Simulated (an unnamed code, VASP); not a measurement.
# TiO2 in VASP and in the unnamed code

Contents of POSCAR:

```
TiO2
1.0
    4.5973635523      0.0000000000      0.0000000000
    0.0000000000      4.5973635523      0.0000000000
    0.0000000000      0.0000000000      2.9928841877
Ti O
2 4
Direct
    0.0000000000      0.0000000000     -0.0223355532
    0.5000000000      0.5000000000      0.4776644468
    0.3051400959      0.3051400959      0.0334125859
    0.1948599041      0.8051400959      0.5334125859
    0.6948599041      0.6948599041      0.0334125859
    0.8051400959      0.1948599041      0.5334125859
```

INCAR.step1

```
SYSTEM = TiO2
  PREC = Accurate
  ENCUT = 520
  ISMEAR = 0
  SIGMA = 0.05
  LREAL = .FALSE.
  LASPH = .TRUE.
  NELM = 150
  LMAXMIX = 4
  LDAU = .TRUE.
  LDAUTYPE = 2
  LDAUL = 2 -1
  LDAUU = 4 0
  LDAUJ = 0 0
  NBANDS = 33
  GGA = PE
  ALGO = Normal
  EDIFF = 1E-4
  LWAVE = .TRUE.
  LCHARG = .FALSE.
```

The input INCAR.step2:

```
SYSTEM = TiO2
  PREC = Accurate
  ENCUT = 520
  EDIFF = 1E-6
  ISMEAR = 0
  SIGMA = 0.05
  LREAL = .FALSE.
  LASPH = .TRUE.
  NELM = 150
  ALGO = Normal
  ISIF = 2
  LWAVE = .FALSE.
  LCHARG = .FALSE.
  LMAXMIX = 4
  LDAU = .TRUE.
  LDAUTYPE = 2
  LDAUL = 2 -1
  LDAUU = 4 0
  LDAUJ = 0 0
  LDAUPRINT = 1
  METAGGA = R2SCAN
  LMIXTAU = .TRUE.
  NBANDS = 33
  ISTART = 1
```

File KPOINTS:

```
regular mesh
0
G
  6 6 8
  0 0 0
```

Input for the unnamed code:

```yaml
crystal:
  lattice:
    - [4.5973635523, 0.0, 0.0]
    - [0.0, 4.5973635523, 0.0]
    - [0.0, 0.0, 2.9928841877]
  atoms:
    - { symbol: Ti, position: [0.0, 0.0, -0.0223355532] }
    - { symbol: Ti, position: [0.5, 0.5, 0.4776644468] }
    - { symbol: O, position: [0.3051400959, 0.3051400959, 0.0334125859] }
    - { symbol: O, position: [0.1948599041, 0.8051400959, 0.5334125859] }
    - { symbol: O, position: [0.6948599041, 0.6948599041, 0.0334125859] }
    - { symbol: O, position: [0.8051400959, 0.1948599041, 0.5334125859] }
basis:
  ecutwfc: 500
kpoints:
  mp_grid: { grid: [6, 6, 8] }
hamiltonian:
  xc: r2scan
  hubbard: { sites: [{ species: Ti, l: d, u_eff: 4.0 }] }
scf:
  occupations: { method: gaussian, width: 0.05 }
output:
  forces: true
  stress: true
  eigenvalues: true
  write_density: true
  write_potential: true
  elf: true
  volumetric_format: npy
```

Change from the starting cell: mode 8 (254.5 1/cm) frozen in, largest displacement -0.100 Å.

Alike in both runs: task single point; functional r2SCAN; k mesh 6 × 6 × 8; occupations gaussian, width 0.05 eV; no spin polarisation; Hubbard terms Ti d U = 4.0 eV.

|  | VASP | unnamed code |
| --- | --- | --- |
| version | VASP 6.6.1 | unnamed code |
| potentials or method | VASP PAW PBE potentials, release 64 (Ti_sv, O) | scalar-relativistic, plane waves, PAW |
| plane-wave cutoff (eV) | 520 | 500 |
| valence electrons in the cell | 48 | 48 |

|  | VASP | unnamed code | unnamed code less VASP |
| --- | --- | --- | --- |
| gap on the k mesh at the Fermi level (eV) | 3.12 | 3.04 | -0.079 |
| least direct gap on the mesh (eV) | 3.37 | 3.31 | -0.067 |
| pressure (GPa) | 9.3 | 3.9 | -5.39 |
| traceless stress, the component that is largest in VASP (GPa) | 2.21 | 1.30 | -0.918 |
| rms of the force components (eV/Å) | 0.775 | 0.476 | -0.2998 |

VASP's potentials were made for PBE, not for r2SCAN. The programs project onto different local orbitals, so the same U acts differently, and such runs can settle in different states. Atom by atom the forces differ by 0.300 eV/Å (rms over components).

How long it took:

- unnamed code: 14 s of wall time on 2 threads of an AMD EPYC 7R43 (Zen 3), started by `dft run input.yaml --threads 2 --pin off --max-ram 5120MiB --backend cpu --events-out ev --progress --plain --runs-dir out`.

Each run was timed once on a shared host, so it is rough. A run may also have computed things that aren't shown. The unnamed code was a development build.
